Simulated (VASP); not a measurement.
**Si (a cell with a defect): relaxation of the atoms with PBE**

The system is Si (a cell with a defect).

```
Si
1.0
     0.00000    5.43000    5.43000
     5.43000    0.00000    5.43000
     5.43000    5.43000    0.00000
Si
17
Cartesian
  0.0000 0.0000 0.0000
  1.3575 1.3575 1.3575
  2.7150 2.7150 0.0000
  4.0725 4.0725 1.3575
  2.7150 0.0000 2.7150
  4.0725 1.3575 4.0725
  5.4300 2.7150 2.7150
  6.7875 4.0725 4.0725
  0.0000 2.7150 2.7150
  1.3575 4.0725 4.0725
  2.7150 5.4300 2.7150
  4.0725 6.7875 4.0725
  2.7150 2.7150 5.4300
  4.0725 4.0725 6.7875
  5.4300 5.4300 5.4300
  6.7875 6.7875 6.7875
  2.7079 5.4022 5.4929
```

```yaml
Program: VASP 6.6.1
Task: relaxation of the atoms
Functional: PBE
Potentials_or_basis: VASP PAW PBE potentials, release 64 (Si)
Cutoff: 520 eV
k_mesh: 2 × 2 × 2
Occupations: gaussian, width 0.02 eV
Spin: no spin polarisation
Dipole_correction: no
Further_INCAR_settings: LREAL = Auto; ALGO = Normal; EDIFF = 1e-06; IBRION = 2; EDIFFG = -0.03; NSW = 80
```

```json
{"Energy gained by relaxing": "8.3 meV/atom", "Ionic steps": "7", "Pressure after relaxing": "5.3 GPa", "Largest force after relaxing": "0.025 eV/Å", "Band gap on the k mesh": "zero (bands 34 and 35 overlap by 0.25 eV)"}
```

Forces in eV/Å, atoms in the order of the input:
```
Si   0.010  0.010  0.001
Si  -0.005 -0.003  0.015
Si  -0.015 -0.007  0.009
Si   0.007 -0.004  0.000
Si   0.004 -0.001 -0.011
Si  -0.008 -0.006  0.004
Si  -0.001  0.001 -0.003
Si   0.006  0.005 -0.002
Si   0.005  0.005 -0.010
Si  -0.015 -0.018  0.000
Si  -0.007 -0.004  0.007
Si   0.018  0.015 -0.010
Si   0.013  0.009  0.005
Si  -0.008  0.001  0.006
Si  -0.009 -0.018  0.014
Si   0.000  0.005 -0.003
Si   0.005  0.008 -0.022
```

The path:
| step | energy change (eV) | largest force (eV/Å) | pressure (GPa) |
| --- | --- | --- | --- |
| 1 | 0.0000 | 1.2013 | 5.85 |
| 2 | -0.1348 | 0.1880 | 5.35 |
| 3 | -0.1351 | 0.1943 | 5.33 |
| 4 | -0.1392 | 0.0967 | 5.33 |
| 5 | -0.1393 | 0.1003 | 5.33 |
| 6 | -0.1403 | 0.0488 | 5.34 |
| 7 | -0.1405 | 0.0255 | 5.34 |

Final structure:
```xyz
17
Lattice="0.0000 5.4300 5.4300 5.4300 0.0000 5.4300 5.4300 5.4300 0.0000" Properties=species:S:1:pos:R:3 pbc="T T T"
Si   10.8264    5.4301    5.4310
Si    1.3314    1.3841    1.3832
Si    8.1443    2.7476    5.4313
Si    4.0761    4.0682    1.3625
Si    8.1453    5.4295    2.7498
Si    4.0786    1.3632    4.0675
Si    5.4301    8.1453    8.1443
Si    6.7821    4.0668    4.0685
Si    5.4281    8.1381    2.7304
Si    1.3371    4.0522    4.0515
Si    8.1446    5.4294    8.1132
Si    4.0874    6.8024    4.0575
Si    8.1456    8.1111    5.4312
Si    4.1025    4.0430    6.8166
Si    5.4631    5.4288    5.4315
Si    6.7830    6.7913    6.7930
Si    2.7122    5.4211    5.4500
```

Levels at points of the mesh, in eV from the Fermi level:
```csv
k point,band 32,band 33,band 34,band 35,band 36,band 37
"(0.00, 0.00, 0.00)",-0.83,-0.83,-0.26,-0.25,-0.24,0.08
"(0.50, 0.00, 0.00)",-1.44,-1.44,-0.35,0.52,0.54,0.89
"(0.00, 0.50, 0.00)",-1.44,-1.44,-0.35,0.52,0.54,0.88
"(0.00, 0.00, 0.50)",-1.44,-1.44,-0.35,0.52,0.53,0.89
"(0.50, 0.50, 0.50)",-1.44,-1.44,-0.35,0.52,0.54,0.89
"(0.50, 0.50, 0.00)",-1.90,-1.00,0.01,0.71,1.01,1.02
"(0.00, 0.50, 0.50)",-1.90,-1.00,0.01,0.71,1.02,1.02
"(0.50, 0.00, 0.50)",-1.90,-1.00,0.01,0.71,1.01,1.02
```

Run time: 7.3 min on 1 thread of Intel(R) Xeon(R) 6975P-C (Granite Rapids) (shared host), peak memory 0.52 GiB.

Caveat: the k points lie up to 0.50 Å⁻¹ apart.
